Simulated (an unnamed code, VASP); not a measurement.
# Sb5Se: VASP beside the unnamed code

```
Sb Se
1.0
     6.00391    0.00000    0.00000
    -3.00195    5.19954    0.00000
     0.00000    0.00000    5.62728
Sb Se
5 1
Direct
  0.33333 0.66667 0.00000
  0.66667 0.33333 0.00000
  0.50000 0.00000 0.50000
  0.50000 0.50000 0.50000
  0.00000 0.50000 0.50000
  0.00000 0.00000 0.00000
```

Alike in both runs: functional PBE; k mesh 6 × 6 × 8; no spin polarisation.

The unnamed code relaxed the structure, and its values are those at the end. VASP's run is a single point on that final structure, the one shown.

|  | VASP | unnamed code |
| --- | --- | --- |
| version | VASP 6.6.1 | unnamed code |
| potentials or method | VASP PAW PBE potentials, release 64 (Sb, Se) | scalar-relativistic, plane waves, PAW |
| plane-wave cutoff (eV) | 520 | 420 |
| occupations | fermi-dirac, width 0.1 eV | fermi-dirac, width 0.025 eV |
| valence electrons in the cell | 31 | 91 |

|  | VASP | unnamed code | unnamed code less VASP |
| --- | --- | --- | --- |
| gap on the k mesh at the Fermi level (eV) | none | none | - |
| pressure (GPa) | 0.0 | 0.0 | -0.04 |

A gap of «none» marks a metal or a gap that the smearing closes. VASP's potentials hold 31 valence electrons a cell and the unnamed code's 91, so a difference there can come from the potentials and not from the codes.

Spin-orbit coupling is off throughout.

Cost of the runs:

|  | VASP | unnamed code |
| --- | --- | --- |
| wall time | not given | 88 s |
| run on | 1 core | 1 thread |
| processor | virtual AMD Turin | Intel Xeon Platinum 8488C (Sapphire Rapids) |
| launch command | `mpirun -np 1 vasp_std > vasp.out` | `dft run input.yaml --threads 1 --pin off --max-ram 2560MiB --backend cpu --events-out ev --progress --plain --runs-dir out` |

Each time is that of a single run on a host shared with other jobs, which can slow it. The unnamed code's time covers its whole relaxation, of 6 steps. The unnamed code was a development build. These times show the scale of the cost.
